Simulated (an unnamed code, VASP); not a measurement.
**One calculation of B3As5, two programs**

```
B As
1.0
    -3.98654    3.98654    3.00722
     3.98654   -3.98654    3.00722
     3.98654    3.98654   -3.00722
B As
3 5
Direct
  0.75000 0.25000 0.50000
  0.25000 0.75000 0.50000
  0.00000 0.00000 0.00000
  0.50000 0.82621 0.32621
  0.50000 0.17379 0.67379
  0.82621 0.50000 0.32621
  0.17379 0.50000 0.67379
  0.50000 0.50000 0.00000
```

Alike in both runs: functional PBE; k mesh 4 × 4 × 4; occupations gaussian, width 0.2 eV; no spin polarisation.

The unnamed code relaxed the structure, and its values are those at the end. VASP's run is a single point on that final structure, the one shown.

|  | VASP | unnamed code |
| --- | --- | --- |
| version | VASP 6.6.1 | unnamed code |
| potentials or method | VASP PAW PBE potentials, release 64 (B, As) | scalar-relativistic, plane waves, PAW |
| plane-wave cutoff (eV) | 500 | 420 |
| valence electrons in the cell | 34 | 84 |

|  | VASP | unnamed code | unnamed code less VASP |
| --- | --- | --- | --- |
| gap on the k mesh at the Fermi level (eV) | none | none | - |
| pressure (GPa) | 0.6 | 0.4 | -0.24 |
| rms of the force components (eV/Å) | 0.017 | 0.005 | -0.0117 |

A gap of «none» marks a metal or a gap that the smearing closes. VASP's potentials hold 34 valence electrons a cell and the unnamed code's 84, so a difference there can come from the potentials and not from the codes.

Cost of the runs:

- unnamed code: 31 s of wall time on 1 thread of an Intel Xeon 6975P-C (Granite Rapids), started by `dft run input.yaml --threads 1 --pin off --max-ram 2560MiB --backend cpu --events-out ev --progress --plain --runs-dir out`.

Each time is that of a single run on a shared host, so it is rough. The unnamed code's time covers its whole relaxation, of 9 steps. The unnamed code was a development build.
